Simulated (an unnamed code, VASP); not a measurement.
# One calculation of PtSe2, two programs

The input POSCAR:

```
PtSe2
1.0
    3.5546756779      0.0000000000      0.0000000000
   -1.7773378389      3.0784394393      0.0000000000
    0.0000000000      0.0000000000     30.0620632936
Pt Se
1 2
Direct
    0.0000000000      0.0000000000      0.2993806484
    0.3333333333      0.6666666667      0.3459957337
    0.6666666667      0.3333333333      0.2527655630
```

Contents of INCAR.step1:

```
ALGO = Normal
DIPOL = 0.5 0.5 0.299
EDIFF = 1E-5
ENCUT = 520
GGA = PE
IDIPOL = 3
ISIF = 2
ISMEAR = 0
LASPH = T
LCHARG = F
LDIPOL = T
LREAL = F
LWAVE = T
NBANDS = 18
NELM = 60
PREC = Accurate
SIGMA = 0.01
```

Contents of INCAR.step2:

```
ALGO = Normal
DIPOL = 0.5 0.5 0.299
EDIFF = 1E-6
ENCUT = 520
GGA = PE
HFSCREEN = 0.2079
IDIPOL = 3
ISIF = 2
ISMEAR = 0
ISTART = 1
LASPH = T
LCHARG = F
LDIPOL = T
LHFCALC = T
LREAL = F
LWAVE = F
NBANDS = 18
NELM = 60
PREC = Accurate
PRECFOCK = Normal
SIGMA = 0.01
```

File KPOINTS:

```
k-points
0
Gamma
  6 6 1
```

Input for the unnamed code:

```yaml
crystal:
  lattice:
    - [3.5546756779, 0.0, 0.0]
    - [-1.7773378389, 3.0784394393, 0.0]
    - [0.0, 0.0, 30.0620632936]
  atoms:
    - { symbol: Pt, position: [0.0, 0.0, 0.2993806484] }
    - { symbol: Se, position: [0.3333333333, 0.6666666667, 0.3459957337] }
    - { symbol: Se, position: [0.6666666667, 0.3333333333, 0.252765563] }
  periodic: [true, true, false]
kpoints:
  mp_grid: { grid: [6, 6, 1] }
  band_path:
    path:
      - [0.0, 0.0, 0.0]
      - [0.5, 0.0, 0.0]
      - [0.3333333333, 0.3333333333, 0.0]
      - [0.2, 0.0, 0.0]
      - [-0.083333, 0.0, 0.0]
      - [0.236979, 0.236979, 0.0]
    npoints: 1
hamiltonian:
  xc: hse06
scf:
  occupations: { method: fixed }
  n_extra_bands: 4
output:
  forces: true
  stress: true
  eigenvalues: true
  write_density: true
  write_potential: true
  elf: true
  volumetric_format: npy
```

Change from the starting cell: hydrostatic strain -4.0%.

Alike in both runs: task single point; functional HSE06; k mesh 6 × 6 × 1; no spin polarisation.

|  | VASP | unnamed code |
| --- | --- | --- |
| version | VASP 6.6.1 | unnamed code |
| potentials or method | VASP PAW PBE potentials, release 64 (Pt, Se) | plane waves, PAW |
| plane-wave cutoff (eV) | 520 | 420 |
| occupations | gaussian, width 0.01 eV | fixed |
| valence electrons in the cell | 22 | 50 |

The unnamed code gave:

```
gap on the k mesh at the Fermi level (eV) : 1.94
rms of the force components (eV/Å)        : 0.133
```

Question: What did VASP give for the same quantities?

Answer: gap on the k mesh at the Fermi level (eV): 1.93; rms of the force components (eV/Å): 0.140.

Atom by atom the forces differ by 0.008 eV/Å (rms over components). VASP's potentials hold 22 valence electrons a cell and the unnamed code's 50, so a difference there can come from the potentials and not from the codes. The unnamed code's warnings: stress exchange threshold loose, stress scf threshold loose.

Neither program's run includes spin-orbit coupling.

Run times:

|  | unnamed code | VASP |
| --- | --- | --- |
| wall time | 83 s | not given |
| run on | 2 threads | 1 core |
| processor | AMD EPYC 7R13 (Zen 3) | Intel Xeon Platinum 8488C (Sapphire Rapids) |
| GPUs | 1 NVIDIA H100 GPU | none |
| launch command | not recorded | `mpirun -np 1 vasp_std > vasp.out` |

Each run was timed once on a shared host, so it is rough. A run may also have computed things that aren't shown. The unnamed code was a development build.
